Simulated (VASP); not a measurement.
# GeSe: single point with PBE

GeSe:

```
Ge Se
1.0
     3.83000    0.00000    0.00000
     0.00000    4.38000    0.00000
     0.00000    0.00000   10.79000
Ge Se
4 4
Cartesian
  2.8725 3.9157 1.3056
  0.9575 1.7257 4.0894
  2.8725 2.6543 6.7006
  0.9575 0.4643 9.4844
  0.9575 2.2031 1.5969
  2.8725 0.0131 3.7981
  0.9575 4.3669 6.9919
  2.8725 2.1769 9.1931
```

```
Program                : VASP 6.6.1
Task                   : single point
Functional             : PBE
Potentials or basis    : VASP PAW PBE potentials, release 64 (Ge_d, Se)
Cutoff                 : 500 eV
k mesh                 : 10 × 10 × 4
Occupations            : gaussian, width 0.01 eV
Spin                   : no spin polarisation
Dipole correction      : no
Further INCAR settings : ALGO = Normal; EDIFF = 1e-06; NBANDS = 50
```

```
Pressure               : 3.0 GPa
Largest force          : 0.260 eV/Å
Band gap on the k mesh : 0.69 eV (least direct gap 0.75 eV)
```

Forces in eV/Å, atoms in the order of the input:
```
Ge   0.000  0.032 -0.211
Ge   0.000  0.032  0.211
Ge   0.000 -0.032 -0.211
Ge   0.000 -0.032  0.211
Se   0.000 -0.034 -0.258
Se   0.000 -0.034  0.258
Se   0.000  0.034 -0.258
Se   0.000  0.034  0.258
```

Stress tensor (GPa, compression positive):
```
2.92 0.00 0.00
0.00 2.47 0.00
0.00 0.00 3.75
```

Levels at points of the mesh, in eV from the valence-band top:
```csv
k point,band 38,band 39,band 40,band 41,band 42,band 43
"(0.00, 0.00, 0.00)",-1.05,-0.78,-0.07,0.69,2.69,2.76
"(0.50, 0.00, 0.00)",-1.44,-1.18,-1.18,1.19,1.19,1.26
"(0.00, 0.50, 0.00)",-0.98,-0.37,-0.37,1.36,1.36,2.12
"(0.50, 0.50, 0.00)",-2.23,-1.52,-1.52,3.00,3.00,3.31
"(0.00, 0.00, 0.50)",-1.62,-0.37,-0.37,2.38,2.38,2.54
"(0.50, 0.00, 0.50)",-1.56,-1.56,-1.56,1.53,1.53,1.53
"(0.00, 0.50, 0.50)",-0.62,-0.47,-0.47,1.41,1.41,2.08
"(0.50, 0.50, 0.50)",-1.46,-1.46,-1.46,2.60,2.60,2.60
```

Run time: 19 min on 1 thread of AMD EPYC 9755 128-Core Processor (shared host), peak memory 0.7 GiB.

Caveat: the cell stands under pressure. A k mesh can miss the band edges.
